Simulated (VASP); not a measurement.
Crystal: Ba.

```xyz
1
Lattice="-2.5065 2.5065 2.5065 2.5065 -2.5065 2.5065 2.5065 2.5065 -2.5065" Properties=species:S:1:pos:R:3 pbc="T T T"
Ba    0.0000    0.0000    0.0000
```

```yaml
Program: VASP 6.6.1
Task: relaxation of volume and atoms at fixed shape
Functional: PBEsol
Potentials_or_basis: VASP PAW PBE potentials, release 64 (Ba_sv)
Cutoff: 600 eV
k_mesh: 6 × 6 × 6
Occupations: fermi-dirac, width 0.1 eV
Spin: no spin polarisation
```

At the start: pressure -0.5 GPa; volume 62.99 Å³/atom.

Problem. Where does the relaxation end?

Solution. Over 4 steps the energy falls by 6.9 meV/atom and the volume is 59.03 Å³/atom (-6.3 %); space group Im-3m (No. 229, to 0.1 Å) before and after.

The path:
```tsv
step	energy change (eV)	largest force (eV/Å)	pressure (GPa)	volume (Å³)
1	0.0000	0.0000	-0.54	62.99
2	-0.0051	0.0000	-0.31	61.07
3	-0.0067	0.0000	0.10	58.43
4	-0.0069	0.0000	0.02	59.03
```

Final structure:
```
Ba
1.0
    -2.45289    2.45289    2.45289
     2.45289   -2.45289    2.45289
     2.45289    2.45289   -2.45289
Ba
1
Direct
  0.00000 0.00000 0.00000
```

Caveat: the PAW data sets were made with another functional, which shifts forces and pressure a little.

Run time: the PBEsol cell relaxation behind this took 18 s on one MPI rank of virtual AMD Turin. Launch command: `mpirun -np 1 vasp_std > vasp.out`. The host was shared, so the time is rough.
